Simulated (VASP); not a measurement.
# CaO (Fm-3m) in VASP: single point with PBE+D3(BJ)

Aim: the single point of CaO with PBE+D3(BJ).

Everything below comes from runs of VASP 6.6.1. Logs are shortened: lines on timing, memory, paths and dates and some standing lists are left out, and cuts for length are marked.

## Step 1: The cell of the first run

It takes space group Fm-3m (No. 225, cubic). The conventional cell has a = 4.877 Å, b = 4.877 Å, c = 4.877 Å, α = 90.00°, β = 90.00°, γ = 90.00°. Within 3.2 Å of Ca (site symmetry m-3m) lie 6 O at 2.44 Å. Within 3.2 Å of O (site symmetry m-3m) lie 6 Ca at 2.44 Å.

## Step 2: Single point, PBE+D3(BJ) (14.50 Å³/atom)

File INCAR:

```
SYSTEM = CaO
ALGO = Normal ; EDIFF = 1E-6
ENCUT = 600 ; GGA = PE
GGA_COMPAT = .FALSE. ; ISIF = 2
ISMEAR = 0 ; IVDW = 12
LASPH = .TRUE. ; LCHARG = .FALSE.
LREAL = .FALSE. ; LWAVE = .FALSE.
NBANDS = 15 ; NELM = 120
PREC = Accurate ; SIGMA = 0.02
```

File KPOINTS:

```
k-points
0
G
  8 8 8
  0 0 0
```

File POSCAR:

```
CaO
1.0
    0.0000000000      2.4385881510      2.4385881510
    2.4385881510      0.0000000000      2.4385881510
    2.4385881510      2.4385881510      0.0000000000
Ca O
1 1
Direct
    0.0000000000      0.0000000000      0.0000000000
    0.5000000000      0.5000000000      0.5000000000
```

Potentials or basis: VASP PAW PBE potentials, release 64 (Ca_sv, O).

Launch:

```
$ cat potpaw_PBE.64/Ca_sv/POTCAR potpaw_PBE.64/O/POTCAR > POTCAR
$ mpirun -np 1 vasp_std > vasp.out
```

OUTCAR:

```text
SYSTEM = CaO
   EDIFF = 1E-6
   ENCUT = 600
   GGA = PE
   ISIF = 2
   ISMEAR = 0
   IVDW = 12
   LASPH = .TRUE.
   LREAL = .FALSE.
   NELM = 120
   PREC = Accurate
 IVDW          = 12

 ion  position               nearest neighbor table
   1  0.000  0.000  0.000-   2 2.44   2 2.44   2 2.44   2 2.44   2 2.44   2 2.44
   2  0.500  0.500  0.500-   1 2.44   1 2.44   1 2.44   1 2.44   1 2.44   1 2.44

  LATTYP: Found a face centered cubic cell.
 ALAT       =     4.8771763020

  Lattice vectors:

 A1 = (   0.0000000000,   2.4385881510,   2.4385881510)
 A2 = (   2.4385881510,   0.0000000000,   2.4385881510)
 A3 = (   2.4385881510,   2.4385881510,   0.0000000000)

Analysis of symmetry for initial positions (statically):
=====================================================================
 Subroutine PRICEL returns:
 Original cell was already a primitive cell.

 Routine SETGRP: Setting up the symmetry group for a
 face centered cubic supercell.

 Subroutine GETGRP returns: Found 48 space group operations
 (whereof 48 operations were pure point group operations)
 out of a pool of 48 trial point group operations.

The static configuration has the point symmetry O_h .

Analysis of symmetry for dynamics (positions and initial velocities):
=====================================================================
 Subroutine PRICEL returns:
 Original cell was already a primitive cell.

 Routine SETGRP: Setting up the symmetry group for a
 face centered cubic supercell.

 Subroutine GETGRP returns: Found 48 space group operations
 (whereof 48 operations were pure point group operations)
 out of a pool of 48 trial point group operations.

The dynamic configuration has the point symmetry O_h .

 Subroutine INISYM returns: Found 48 space group operations
 (whereof 48 operations are pure point group operations),
 and found     1 'primitive' translations

----------------------------------------------------------------------------------------

                                     Primitive cell

  volume of cell :      29.0032

  direct lattice vectors                    reciprocal lattice vectors
     0.000000000  2.438588151  2.438588151    -0.205036672  0.205036672  0.205036672
     2.438588151  0.000000000  2.438588151     0.205036672 -0.205036672  0.205036672
     2.438588151  2.438588151  0.000000000     0.205036672  0.205036672 -0.205036672

  length of vectors
     3.448684436  3.448684436  3.448684436     0.355133934  0.355133934  0.355133934

  position of ions in fractional coordinates (direct lattice)
     0.000000000  0.000000000  0.000000000
     0.500000000  0.500000000  0.500000000

  ion indices of the primitive-cell ions
   primitive index   ion index
                 1           1
                 2           2

----------------------------------------------------------------------------------------

 KPOINTS: k-points

Automatic generation of k-mesh.
 Grid dimensions read from file:
 generate k-points for:    8    8    8

 Generating k-lattice:

  Cartesian coordinates                     Fractional coordinates (reciprocal lattice)
    -0.025629584  0.025629584  0.025629584     0.125000000  0.000000000  0.000000000
     0.025629584 -0.025629584  0.025629584     0.000000000  0.125000000  0.000000000
     0.025629584  0.025629584 -0.025629584     0.000000000  0.000000000  0.125000000

  Length of vectors
     0.044391742  0.044391742  0.044391742

  Shift w.r.t. Gamma in fractional coordinates (k-lattice)
     0.000000000  0.000000000  0.000000000

 Subroutine IBZKPT returns following result:
 ===========================================

 Found     29 irreducible k-points:

 Following reciprocal coordinates:
            Coordinates               Weight
  0.000000  0.000000  0.000000      1.000000
  0.125000  0.000000  0.000000      8.000000
  0.250000  0.000000  0.000000      8.000000
  0.375000  0.000000  0.000000      8.000000
  0.500000  0.000000  0.000000      4.000000
  0.125000  0.125000  0.000000      6.000000
[... 16 lines left out ...]
  0.500000  0.250000  0.125000     48.000000
 -0.375000  0.250000  0.125000     24.000000
 [... further k-points ...]
   k-points           NKPTS =     29   k-points in BZ     NKDIM =     29   number of bands    NBANDS=     15
   number of dos      NEDOS =    301   number of ions     NIONS =      2
   total plane-waves  NPLWV =  21952
   dimension x,y,z NGX =    28 NGY =   28 NGZ =   28
   dimension x,y,z NGXF=    56 NGYF=   56 NGZF=   56
   ions per type =               1   1
   NGX,Y,Z   is equivalent  to a cutoff of  13.50, 13.50, 13.50 a.u.
   NGXF,Y,Z  is equivalent  to a cutoff of  27.00, 27.00, 27.00 a.u.
 SYSTEM =  CaO
   PREC   = accura    normal or accurate (medium, high low for compatibility)
   ISTART =      0    job   : 0-new  1-cont  2-samecut
   ICHARG =      2    charge: 1-file 2-atom 10-const
   ISPIN  =      1    spin polarized calculation?
   LNONCOLLINEAR =      F non collinear calculations
   LSORBIT =      F    spin-orbit coupling
   LASPH  =      T    aspherical Exc in radial PAW
   ENCUT  =  600.0 eV  44.10 Ry    6.64 a.u.   6.89  6.89  6.89*2*pi/ulx,y,z
   NELM   =    120;   NELMIN=  2; NELMDL= -5     # of ELM steps
   EDIFF  = 0.1E-05   stopping-criterion for ELM
   LREAL  =      F    real-space projection
   EDIFFG = 0.1E-04   stopping-criterion for IOM
   NSW    =      0    number of steps for IOM
   IBRION =     -1    ionic relax: 0-MD 1-quasi-New 2-CG
   NFREE  =      0    steps in history (QN), initial steepest desc. (CG)
   ISIF   =      2    stress and relaxation
   ISYM   =      2    0-nonsym 1-usesym 2-fastsym
   POTIM  = 0.5000    time-step for ionic-motion
   TEBEG  =    0.0;   TEEND  =   0.0 temperature during run
   PSTRESS=    0.0 pullay stress
   NELECT =      16.0000    total number of electrons
   NUPDOWN=      -1.0000    fix difference up-down
   EMIN   =  10.00;   EMAX   =-10.00  energy-range for DOS
   EFERMI =   0.00;   METHOD = LEGACY
   ISMEAR =     0;   SIGMA  =   0.02  broadening in eV -4-tet -1-fermi 0-gaus
   EFERMI_NEDOS =   21; number of points for ismear=-14 and -15
   IALGO  =     38    algorithm
   IMIX   =      4    mixing-type and parameters
     AMIX     =   0.40;   BMIX     =  1.00
     AMIX_MAG =   1.60;   BMIX_MAG =  1.00
  volume/ion in A,a.u.               =      14.50        97.86
  Fermi-wavevector in a.u.,A,eV,Ry     =   1.342661  2.537261 24.527746  1.802739
  Thomas-Fermi vector in A             =   2.470797
   LORBIT       =      0    0 simple, 1 ext, 2 COOP (PROOUT), +10 PAW based schemes
   GGA     = PE    functional components
   LHFCALC =     F    Hartree Fock is set to
   AEXX    =    0.0000 exact exchange contribution
   IVDW    =    12    specifies the selected vdW correction
   LEPSILON=     F    determine dielectric tensor
   LRPA    =     F    only Hartree local field effects (RPA)
 non-spin polarized calculation
 Gauss-broadening in eV      SIGMA  =   0.02
  energy-cutoff  :      600.00
  volume of cell :       29.00
 maximum number of plane-waves:       982
   NGX = 13   NGY = 13   NGZ = 13

 number of electron      16.0000004 magnetization

 Free energy of the ion-electron system (eV)
  ---------------------------------------------------
  ext. energy  EPLUGINS =         0.00000000
  ---------------------------------------------------
  free energy    TOTEN  =       -12.80349172 eV

  energy without entropy =      -12.80349172  energy(sigma->0) =      -12.80349172

 E-fermi :   2.1894     XC(G=0): -10.2636

 val. band max:        2.1065078100   @ k =   0.0000   0.0000   0.0000
 cond. band min:       5.7503023986   @ k =   0.5000   0.5000   0.0000
 fundamental gap:      3.6437945885
 Fermi energy:         2.1894356073

 k-point     1 :       0.0000    0.0000    0.0000
  band No.  band energies     occupation
      1     -35.7136      2.00000
      2     -16.5068      2.00000
      3     -16.5068      2.00000
      4     -16.5068      2.00000
      5     -13.3421      2.00000
      6       2.1065      2.00000
      7       2.1065      2.00000
      8       2.1065      2.00000
      9       6.4732      0.00000
     10       8.2212      0.00000
     11       8.2212      0.00000
     12       8.2212      0.00000
     13       9.6501      0.00000
     14       9.6501      0.00000
     15      16.9038      0.00000

 k-point     2 :       0.1250    0.0000    0.0000
  band No.  band energies     occupation
      1     -35.7014      2.00000
      2     -16.6756      2.00000
      3     -16.5139      2.00000
      4     -16.5139      2.00000
      5     -13.1610      2.00000
      6       1.5850      2.00000
      7       1.9119      2.00000
      8       1.9119      2.00000
      9       7.1490      0.00000
     10       8.1788      0.00000
     11       8.4711      0.00000
     12       8.4711      0.00000
     13       9.9911      0.00000
     14       9.9911      0.00000
     15      17.4295      0.00000

 k-point     3 :       0.2500    0.0000    0.0000
  band No.  band energies     occupation
      1     -35.6717      2.00000
      2     -17.0269      2.00000
      3     -16.5310      2.00000
      4     -16.5310      2.00000
      5     -12.7785      2.00000
      6       0.6225      2.00000
      7       1.4930      2.00000
      8       1.4930      2.00000
      9       8.2178      0.00000
     10       8.5965      0.00000
     11       9.1251      0.00000
     12       9.1251      0.00000
     13      10.8150      0.00000
     14      10.8150      0.00000
     15      17.5865      0.00000
[... 343 lines left out ...]
 k-point    23 :       0.5000    0.2500    0.1250
  band No.  band energies     occupation
      1     -35.6262      2.00000
      2     -17.1937      2.00000
      3     -16.6993      2.00000
      4     -16.5939      2.00000
      5     -12.6010      2.00000
      6       0.1754      2.00000
      7       1.0983      2.00000
      8       1.2936      2.00000
      9       7.8716      0.00000
     10       9.3400      0.00000
     11      10.3290      0.00000
     12      10.3839      0.00000
     13      11.6883      0.00000
     14      12.8034      0.00000
     15      16.3398      0.00000

 k-point    24 :      -0.3750    0.2500    0.1250
  band No.  band energies     occupation
      1     -35.6163      2.00000
      2     -17.2475      2.00000
      3     -16.7125      2.00000
      4     -16.6153      2.00000
      5     -12.5500      2.00000
      6       0.1238      2.00000
      7       1.0209      2.00000
      8       1.1106      2.00000
      9       8.6815      0.00000
     10       8.7585      0.00000
     11      10.6060      0.00000
     12      10.7159      0.00000
     13      11.9663      0.00000
     14      13.6019      0.00000
     15      15.3674      0.00000

 [... further k-points ...]

------------------------ aborting loop because EDIFF is reached ----------------------------------------

 Edisp (eV)   -0.52041

 E8    (eV) :    -0.2335

  FORCE on cell =-STRESS in cart. coord.  units (eV):
  Direction    XX          YY          ZZ          XY          YZ          ZX
  --------------------------------------------------------------------------------------
  -------------------------------------------------------------------------------------
  Total      -0.97959    -0.97959    -0.97959     0.00000    -0.00000     0.00000
  in kB     -54.11374   -54.11374   -54.11374     0.00000    -0.00000     0.00000
  external pressure =      -54.11 kB  Pullay stress =        0.00 kB

 VOLUME and BASIS-vectors are now :
 -----------------------------------------------------------------------------
  energy-cutoff  :      600.00
  volume of cell :       29.00
      direct lattice vectors                 reciprocal lattice vectors
     0.000000000  2.438588151  2.438588151    -0.205036672  0.205036672  0.205036672
     2.438588151  0.000000000  2.438588151     0.205036672 -0.205036672  0.205036672
     2.438588151  2.438588151  0.000000000     0.205036672  0.205036672 -0.205036672

 POSITION                                       TOTAL-FORCE (eV/Angst)
 -----------------------------------------------------------------------------------
      0.00000      0.00000      0.00000        -0.000000      0.000000      0.000000
      2.43859      2.43859      2.43859         0.000000     -0.000000     -0.000000
 -----------------------------------------------------------------------------------
    total drift:                                0.000000      0.000000      0.000000

  FREE ENERGIE OF THE ION-ELECTRON SYSTEM (eV)
  ---------------------------------------------------
  free  energy   TOTEN  =       -13.3239056042 eV

  energy  without entropy=      -13.3239056042  energy(sigma->0) =      -13.32390560
```

Run time: 22 s. Hardware: 1 thread of Intel Xeon 8481C, shared host; peak memory 0.17 GiB.

What came out:

```yaml
Free_energy: -13.3239 eV
Pressure: -5.4 GPa
Band_gap_on_the_k_mesh: 3.64 eV (least direct gap 4.03 eV)
Dispersion_energy_per_atom: -0.260 eV
```

Levels at points of the mesh, in eV from the valence-band top:
```tsv
k point	band 6	band 7	band 8	band 9	band 10	band 11
(0.00, 0.00, 0.00)	0.00	0.00	0.00	4.37	6.11	6.11
(0.50, 0.00, 0.00)	-2.54	-1.12	-1.12	6.84	8.12	8.12
(0.50, 0.50, 0.00)	-1.32	-0.38	-0.38	3.64	7.72	8.64
```

Caveat: the cell stands under tension. A hybrid or GW would open this gap; PBE tends to underestimate it.
